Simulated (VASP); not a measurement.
## Cr: single point with r2SCAN

Crystal: Cr.

```
Cr
1.0
    -1.41496    1.41496    1.41496
     1.41496   -1.41496    1.41496
     1.41496    1.41496   -1.41496
Cr
1
Cartesian
  0.0000 0.0000 0.0000
```

* Program: VASP 6.6.1
* Task: single point
* Functional: r2SCAN
* Potentials or basis: VASP PAW PBE potentials, release 64 (Cr_pv)
* Cutoff: 550 eV
* k mesh: 15 × 15 × 15
* Occupations: methfessel-paxton, width 0.01 eV
* Spin: no spin polarisation
* Dipole correction: no
* Further INCAR settings: ALGO = Normal; EDIFF = 1e-06; NBANDS = 12

| Quantity | Value |
| --- | --- |
| Pressure | 0.4 GPa |
| Band gap on the k mesh | zero (band 6 reaches 13.62 eV, above the bottom of band 7 at 10.21 eV) |

Levels at points of the mesh, in eV from the Fermi level:
```tsv
k point	band 2	band 3	band 4	band 5	band 6	band 7	band 8	band 9	band 10	band 11
(0.00, 0.00, 0.00)	-44.29	-44.29	-8.47	-0.97	-0.97	-0.97	1.45	1.45	3.23	23.27
```

Run time: 31 s on 1 thread of Intel(R) Xeon(R) 6975P-C (Granite Rapids), on a shared host, peak memory 0.13 GiB.

Caveat: the PAW data sets were made with another functional, which shifts forces and pressure a little; the run has no spin polarisation. Spin polarisation is off, so any magnetic state and its effect on volume and gap are missing.
